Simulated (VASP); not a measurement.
Input of a VASP 6.6.1 run:

Contents of INCAR:

```
  PREC = Accurate
  ENCUT = 600
  EDIFF = 1E-6
  ISMEAR = 0
  SIGMA = 0.1
  LREAL = Auto
  LASPH = True
  NELM = 80
  ALGO = Fast
  ISIF = 4
  LWAVE = False
  LCHARG = False
  GGA = PS
  IBRION = 2
  NSW = 50
  EDIFFG = -0.01
  KPAR = 4
```

Contents of KPOINTS:

```
Automatic mesh
0
Gamma
  6 6 8
```

File POSCAR:

```
Al3Ni
1.0
    6.5225814272      0.0000000000      0.0000000000
    0.0000000000      7.2437207975      0.0000000000
    0.0000000000      0.0000000000      4.7144641907
Al Ni
12 4
Direct
    0.0099261621      0.2500000000      0.9149223052
    0.1711742343      0.4437332107      0.3661497430
    0.1711742343      0.0562667893      0.3661497430
    0.3288257657      0.5562667893      0.8661497430
    0.6711742343      0.4437332107      0.1338502570
    0.8288257657      0.9437332107      0.6338502570
    0.6711742343      0.0562667893      0.1338502570
    0.8288257657      0.5562667893      0.6338502570
    0.3288257657      0.9437332107      0.8661497430
    0.5099261621      0.2500000000      0.5850776948
    0.9900738379      0.7500000000      0.0850776948
    0.4900738379      0.7500000000      0.4149223052
    0.8707612757      0.2500000000      0.4424069748
    0.3707612757      0.2500000000      0.0575930252
    0.1292387243      0.7500000000      0.5575930252
    0.6292387243      0.7500000000      0.9424069748
```

Potentials or basis: VASP PAW PBE potentials, release 64 (Al, Ni).

Command:

```bash
$ cat potpaw_PBE.64/Al/POTCAR potpaw_PBE.64/Ni/POTCAR > POTCAR
$ mpirun -np 4 vasp_std > vasp.out
```

Predict the band gap on the k mesh.

zero (bands 38 and 39 overlap by 1.92 eV).

Final structure:
```
CELL_PARAMETERS angstrom
6.51774 0.00000 0.00000
0.00000 7.24994 0.00000
0.00000 0.00000 4.71391
ATOMIC_POSITIONS crystal
Al 0.01009 0.25000 0.91459
Al 0.17172 0.44383 0.36666
Al 0.17172 0.05617 0.36666
Al 0.32828 0.55617 0.86666
Al 0.67172 0.44383 0.13334
Al 0.82828 0.94383 0.63334
Al 0.67172 0.05617 0.13334
Al 0.82828 0.55617 0.63334
Al 0.32828 0.94383 0.86666
Al 0.51009 0.25000 0.58541
Al 0.98991 0.75000 0.08541
Al 0.48991 0.75000 0.41459
Ni 0.87101 0.25000 0.44225
Ni 0.37101 0.25000 0.05775
Ni 0.12899 0.75000 0.55775
Ni 0.62899 0.75000 0.94225
```

 Spin polarisation is off, so any magnetic state and its effect on volume and gap are missing.

The PBEsol cell relaxation behind this (16 atoms in its input) took 24 min of wall time on 4 MPI ranks of virtual AMD Turin. The host was shared with other jobs.
